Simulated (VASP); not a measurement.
# Al4C in VASP: notebook

Al4C is run at these levels: PBE; tasks: single point.

Everything below comes from runs of VASP 6.6.1. Logs are shortened: lines on timing, memory, paths and dates and some standing lists are left out, and cuts for length are marked.

## 1. The cell of the first run

The cell holds a slab with vacuum, 5 atoms: a = 2.857 Å, b = 4.040 Å, c = 19.743 Å, α = 90.00°, β = 90.00°, γ = 90.00°.

## 2. Single point, PBE

Contents of INCAR:

```
PREC     = Accurate       # precision mode
ENCUT    = 520            # plane-wave cutoff, eV
EDIFF    = 1E-6           # SCF threshold, eV
ISMEAR   = 0              # smearing method
SIGMA    = 0.1            # smearing width, eV
LREAL    = False          # projectors in reciprocal space
LASPH    = True           # aspherical terms in the spheres
NELM     = 120            # most SCF steps
ALGO     = Normal         # electronic algorithm
ISIF     = 2              # what is computed and relaxed
LWAVE    = False          # write WAVECAR
LCHARG   = False          # write CHGCAR
LDIPOL   = True         
IDIPOL   = 3            
DIPOL    = 0.5 0.5 0.350
GGA      = PE             # functional
NBANDS   = 16             # bands
GGA_COMPAT= False        
NELMDL   = -8
```

Contents of KPOINTS:

```
regular mesh
0
Gamma
  9 7 1
```

Contents of POSCAR:

```
Al4C
1.0
    2.8567582919      0.0000000000      0.0000000000
    0.0000000000      4.0400663209      0.0000000000
    0.0000000000      0.0000000000     19.7432786534
Al C
4 1
Direct
    0.5000000000      0.5000000000      0.2026005949
    0.0000000000      0.0000000000      0.2749482111
    0.5000000000      0.5000000000      0.3495466412
    0.0000000000      0.0000000000      0.4175232897
    0.1666666667      0.2000000000      0.5032032621
```

Potentials or basis: VASP PAW PBE potentials, release 64 (Al, C).

Started as:

```bash
> cat potpaw_PBE.64/Al/POTCAR potpaw_PBE.64/C/POTCAR > POTCAR
> mpirun -np 1 vasp_std > vasp.out
```

OUTCAR:

```text
PREC = Accurate
   ENCUT = 520
   EDIFF = 1E-6
   ISMEAR = 0
   LREAL = False
   LASPH = True
   NELM = 120
   ISIF = 2
   GGA = PE
   NELMDL = -8

 ion  position               nearest neighbor table
   1  0.500  0.500  0.203-   2 2.86   2 2.86   2 2.86   2 2.86   3 2.90
   2  0.000  0.000  0.275-   4 2.81   1 2.86   1 2.86   1 2.86   1 2.86   3 2.88   3 2.88   3 2.88
                             3 2.88
   3  0.500  0.500  0.350-   4 2.81   4 2.81   4 2.81   4 2.81   2 2.88   2 2.88   2 2.88   2 2.88
                             1 2.90
   4  0.000  0.000  0.418-   5 1.93   3 2.81   3 2.81   3 2.81   3 2.81   2 2.81
   5  0.167  0.200  0.503-   4 1.93

  LATTYP: Found a simple orthorhombic cell.
 ALAT       =     2.8567582919
 B/A-ratio  =     1.4142135624
 C/A-ratio  =     6.9110777448

  Lattice vectors:

 A1 = (   2.8567582919,   0.0000000000,   0.0000000000)
 A2 = (   0.0000000000,   4.0400663209,   0.0000000000)
 A3 = (   0.0000000000,   0.0000000000,  19.7432786534)

Analysis of symmetry for initial positions (statically):
=====================================================================
 Subroutine PRICEL returns:
 Original cell was already a primitive cell.

 Routine SETGRP: Setting up the symmetry group for a
 simple orthorhombic supercell.

 Subroutine GETGRP returns: Found  1 space group operations
 (whereof  1 operations were pure point group operations)
 out of a pool of  8 trial point group operations.

The static configuration has the point symmetry C_1 .

Analysis of symmetry for dynamics (positions and initial velocities):
=====================================================================
 Subroutine PRICEL returns:
 Original cell was already a primitive cell.

 Routine SETGRP: Setting up the symmetry group for a
 simple orthorhombic supercell.

 Subroutine GETGRP returns: Found  1 space group operations
 (whereof  1 operations were pure point group operations)
 out of a pool of  8 trial point group operations.

The dynamic configuration has the point symmetry C_1 .

 Subroutine INISYM returns: Found  1 space group operations
 (whereof  1 operations are pure point group operations),
 and found     1 'primitive' translations

----------------------------------------------------------------------------------------

                                     Primitive cell

  volume of cell :     227.8669

  direct lattice vectors                    reciprocal lattice vectors
     2.856758292  0.000000000  0.000000000     0.350047116  0.000000000  0.000000000
     0.000000000  4.040066321  0.000000000     0.000000000  0.247520689  0.000000000
     0.000000000  0.000000000 19.743278653     0.000000000  0.000000000  0.050650149

  length of vectors
     2.856758292  4.040066321 19.743278653     0.350047116  0.247520689  0.050650149

  position of ions in fractional coordinates (direct lattice)
     0.500000000  0.500000000  0.202600595
     0.000000000  0.000000000  0.274948211
     0.500000000  0.500000000  0.349546641
     0.000000000  0.000000000  0.417523290
     0.166666667  0.200000000  0.503203262

  ion indices of the primitive-cell ions
   primitive index   ion index
                 1           1
                 2           2
                 3           3
                 4           4
                 5           5

----------------------------------------------------------------------------------------

 KPOINTS: regular mesh

Automatic generation of k-mesh.
 Grid dimensions read from file:
 generate k-points for:    9    7    1

 Generating k-lattice:

  Cartesian coordinates                     Fractional coordinates (reciprocal lattice)
     0.038894124  0.000000000  0.000000000     0.111111111  0.000000000  0.000000000
     0.000000000  0.035360098  0.000000000     0.000000000  0.142857143  0.000000000
     0.000000000  0.000000000  0.050650149     0.000000000  0.000000000  1.000000000

  Length of vectors
     0.038894124  0.035360098  0.050650149

  Shift w.r.t. Gamma in fractional coordinates (k-lattice)
     0.000000000  0.000000000  0.000000000

 Subroutine IBZKPT returns following result:
 ===========================================

 Found     32 irreducible k-points:

 Following reciprocal coordinates:
            Coordinates               Weight
  0.000000  0.000000  0.000000      1.000000
  0.111111  0.000000  0.000000      2.000000
  0.222222  0.000000  0.000000      2.000000
  0.333333  0.000000  0.000000      2.000000
  0.444444  0.000000  0.000000      2.000000
  0.000000  0.142857  0.000000      2.000000
[... 16 lines left out ...]
  0.444444 -0.285714  0.000000      2.000000
  0.000000  0.428571  0.000000      2.000000
 [... further k-points ...]
   k-points           NKPTS =     32   k-points in BZ     NKDIM =     32   number of bands    NBANDS=     16
   number of dos      NEDOS =    301   number of ions     NIONS =      5
   total plane-waves  NPLWV = 108000
   dimension x,y,z NGX =    24 NGY =   30 NGZ =  150
   dimension x,y,z NGXF=    48 NGYF=   60 NGZF=  300
   ions per type =               4   1
   NGX,Y,Z   is equivalent  to a cutoff of  13.97, 12.34, 12.63 a.u.
   NGXF,Y,Z  is equivalent  to a cutoff of  27.93, 24.69, 25.26 a.u.
 SYSTEM =  unknown system
   PREC   = accura    normal or accurate (medium, high low for compatibility)
   ISTART =      0    job   : 0-new  1-cont  2-samecut
   ICHARG =      2    charge: 1-file 2-atom 10-const
   ISPIN  =      1    spin polarized calculation?
   LNONCOLLINEAR =      F non collinear calculations
   LSORBIT =      F    spin-orbit coupling
   LASPH  =      T    aspherical Exc in radial PAW
   ENCUT  =  520.0 eV  38.22 Ry    6.18 a.u.   5.31  7.51 36.71*2*pi/ulx,y,z
   NELM   =    120;   NELMIN=  2; NELMDL= -8     # of ELM steps
   EDIFF  = 0.1E-05   stopping-criterion for ELM
   LREAL  =      F    real-space projection
   EDIFFG = 0.1E-04   stopping-criterion for IOM
   NSW    =      0    number of steps for IOM
   IBRION =     -1    ionic relax: 0-MD 1-quasi-New 2-CG
   NFREE  =      0    steps in history (QN), initial steepest desc. (CG)
   ISIF   =      2    stress and relaxation
   ISYM   =      2    0-nonsym 1-usesym 2-fastsym
   POTIM  = 0.5000    time-step for ionic-motion
   TEBEG  =    0.0;   TEEND  =   0.0 temperature during run
   PSTRESS=    0.0 pullay stress
   NELECT =      16.0000    total number of electrons
   NUPDOWN=      -1.0000    fix difference up-down
   EMIN   =  10.00;   EMAX   =-10.00  energy-range for DOS
   EFERMI =   0.00;   METHOD = LEGACY
   ISMEAR =     0;   SIGMA  =   0.10  broadening in eV -4-tet -1-fermi 0-gaus
   EFERMI_NEDOS =   21; number of points for ismear=-14 and -15
   IALGO  =     38    algorithm
   IMIX   =      4    mixing-type and parameters
     AMIX     =   0.40;   BMIX     =  1.00
     AMIX_MAG =   1.60;   BMIX_MAG =  1.00
  volume/ion in A,a.u.               =      45.57       307.54
  Fermi-wavevector in a.u.,A,eV,Ry     =   0.675390  1.276301  6.206314  0.456151
  Thomas-Fermi vector in A             =   1.752391
   LORBIT       =      0    0 simple, 1 ext, 2 COOP (PROOUT), +10 PAW based schemes
   GGA     = PE    functional components
   LHFCALC =     F    Hartree Fock is set to
   AEXX    =    0.0000 exact exchange contribution
   IVDW    =     0    specifies the selected vdW correction
   LEPSILON=     F    determine dielectric tensor
   LRPA    =     F    only Hartree local field effects (RPA)
 non-spin polarized calculation
 Gauss-broadening in eV      SIGMA  =   0.10
  energy-cutoff  :      520.00
  volume of cell :      227.87
 maximum number of plane-waves:      6163
 NGX is ok and might be reduce to    24
   NGX = 11   NGY = 15   NGZ = 73

 number of electron      16.0000000 magnetization

 dipolmoment           0.000000      0.000000      0.184739 electrons x Angstroem

 Free energy of the ion-electron system (eV)
  ---------------------------------------------------
  ext. energy  EPLUGINS =         0.00000000
  ---------------------------------------------------
  free energy    TOTEN  =       -17.66705574 eV

  energy without entropy =      -17.65102582  energy(sigma->0) =      -17.65904078

 E-fermi :  -1.1609     XC(G=0):  -4.4929

 val. band max:       -1.1832361659   @ k =   0.3333   0.0000   0.0000
 cond. band min:      -1.1533167029   @ k =   0.1111   0.0000   0.0000
 fundamental gap:      0.0299194630
 Fermi energy:        -1.1608726605

 k-point     1 :       0.0000    0.0000    0.0000
  band No.  band energies     occupation
      1     -11.7664      2.00000
      2     -10.7962      2.00000
      3      -8.4088      2.00000
      4      -4.9779      2.00000
      5      -3.2385      2.00000
      6      -2.4871      2.00000
[... 8 lines left out ...]
     15       4.0024      0.00000
     16       4.7431      0.00000

 k-point     2 :       0.1111    0.0000    0.0000
  band No.  band energies     occupation
      1     -11.5784      2.00000
      2     -10.6142      2.00000
      3      -8.2046      2.00000
      4      -4.7788      2.00000
      5      -3.0367      2.00000
      6      -2.3355      2.00000
[... 8 lines left out ...]
     15       3.2092      0.00000
     16       4.4200      0.00000

 k-point     3 :       0.2222    0.0000    0.0000
  band No.  band energies     occupation
      1     -11.0490      2.00000
      2     -10.0640      2.00000
      3      -7.5965      2.00000
      4      -4.1990      2.00000
      5      -2.4369      2.00000
      6      -1.9574      2.00000
[... 8 lines left out ...]
     15       3.1428      0.00000
     16       3.8675      0.00000

 k-point     4 :       0.3333    0.0000    0.0000
  band No.  band energies     occupation
      1     -10.3229      2.00000
      2      -9.1180      2.00000
      3      -6.6056      2.00000
      4      -3.6832      2.00000
      5      -3.3688      2.00000
      6      -2.2868      2.00000
[... 8 lines left out ...]
     15       3.1737      0.00000
     16       4.1370      0.00000

 k-point     5 :       0.4444    0.0000    0.0000
  band No.  band energies     occupation
      1      -9.7397      2.00000
      2      -7.7263      2.00000
      3      -5.9080      2.00000
      4      -5.2708      2.00000
      5      -3.8827      2.00000
      6      -2.6198      2.00000
[... 8 lines left out ...]
     15       2.8002      0.00000
     16       3.4272      0.00000

 k-point     6 :       0.0000    0.1429    0.0000
  band No.  band energies     occupation
      1     -11.6442      2.00000
      2     -10.6810      2.00000
      3      -8.2627      2.00000
      4      -4.9769      2.00000
      5      -4.7833      2.00000
      6      -2.7354      2.00000
[... 8 lines left out ...]
     15       3.9165      0.00000
     16       5.0373      0.00000
[... 267 lines left out ...]
 k-point    21 :       0.3333   -0.2857    0.0000
  band No.  band energies     occupation
      1     -10.1157      2.00000
      2      -8.4822      2.00000
      3      -6.0122      2.00000
      4      -4.8435      2.00000
      5      -3.2100      2.00000
      6      -2.9545      2.00000
[... 8 lines left out ...]
     15       3.2676      0.00000
     16       3.8100      0.00000

 k-point    22 :       0.4444    0.2857    0.0000
  band No.  band energies     occupation
      1      -9.6124      2.00000
      2      -7.0423      2.00000
      3      -5.2304      2.00000
      4      -4.6896      2.00000
      5      -3.4827      2.00000
      6      -3.3103      2.00000
[... 8 lines left out ...]
     15       2.4878      0.00000
     16       3.9103      0.00000

 k-point    23 :       0.4444   -0.2857    0.0000
  band No.  band energies     occupation
      1      -9.6125      2.00000
      2      -7.0441      2.00000
      3      -5.2279      2.00000
      4      -4.6894      2.00000
      5      -3.5051      2.00000
      6      -3.2757      2.00000
[... 8 lines left out ...]
     15       2.5570      0.00000
     16       3.8844      0.00000

 k-point    24 :       0.0000    0.4286    0.0000
  band No.  band energies     occupation
      1     -11.1197      2.00000
      2      -9.5524      2.00000
      3      -8.3782      2.00000
      4      -7.0452      2.00000
      5      -5.8674      2.00000
      6      -3.8574      2.00000
[... 8 lines left out ...]
     15       5.7012      0.00000
     16       6.2939      0.00000

 [... further k-points ...]

------------------------ aborting loop because EDIFF is reached ----------------------------------------

 vacuum level on the upper side and lower side of the slab       (xc-potential included)         1.388        -1.476

  FORCE on cell =-STRESS in cart. coord.  units (eV):
  Direction    XX          YY          ZZ          XY          YZ          ZX
  --------------------------------------------------------------------------------------
  -------------------------------------------------------------------------------------
  Total       -3.9057139     -0.6453522     -0.8294265      0.2768164      0.4405723      1.2121289
  in kB      -27.4618472     -4.5375991     -5.8318619      1.9463509      3.0977512      8.5227182
  external PRESSURE =     -12.6104361 kB  Pullay stress =       0.0000000 kB

 VOLUME and BASIS-vectors are now :
 -----------------------------------------------------------------------------
  energy-cutoff  :      520.00
  volume of cell :      227.87
      direct lattice vectors                 reciprocal lattice vectors
     2.856758292  0.000000000  0.000000000     0.350047116  0.000000000  0.000000000
     0.000000000  4.040066321  0.000000000     0.000000000  0.247520689  0.000000000
     0.000000000  0.000000000 19.743278653     0.000000000  0.000000000  0.050650149

 POSITION                                       TOTAL-FORCE (eV/Angst)
 -----------------------------------------------------------------------------------
      1.42838      2.02003      4.00000         0.020443      0.058403      0.319946
      0.00000      0.00000      5.42838        -0.029998     -0.007551     -0.182376
      1.42838      2.02003      6.90120        -0.074744      0.063250      0.010436
      0.00000      0.00000      8.24328        -0.574260     -0.558706     -0.161687
      0.47613      0.80801      9.93488         0.658560      0.444603      0.013681
 -----------------------------------------------------------------------------------
    total drift:                               -0.000028     -0.000027     -0.000032

  FREE ENERGIE OF THE ION-ELECTRON SYSTEM (eV)
  ---------------------------------------------------
  free  energy   TOTEN  =       -17.6670557364 eV

  energy  without entropy=      -17.6510258194  energy(sigma->0) =      -17.65904078

 vacuum level on the upper side and lower side of the slab         5.694         2.761
```

Wall time 99 s (1 thread of Intel Xeon 6975P-C (Granite Rapids), shared host); peak memory 0.34 GiB.

What came out:

* Free energy: -17.6671 eV
* Largest force: 0.817 eV/Å
* Band gap on the k mesh: zero (band 8 reaches -0.68 eV, above the bottom of band 9 at -1.67 eV)

Forces on the atoms (eV/Å):
```
Al   0.020  0.058  0.320
Al  -0.030 -0.008 -0.182
Al  -0.075  0.063  0.010
Al  -0.574 -0.559 -0.162
C    0.659  0.445  0.014
```

Levels at points of the mesh, in eV from the Fermi level:
| k point | band 6 | band 7 | band 8 | band 9 | band 10 | band 11 |
| --- | --- | --- | --- | --- | --- | --- |
| (0.00, 0.00, 0.00) | -1.33 | -0.63 | -0.16 | 0.22 | 1.23 | 2.38 |

[end of part 1 of 2]
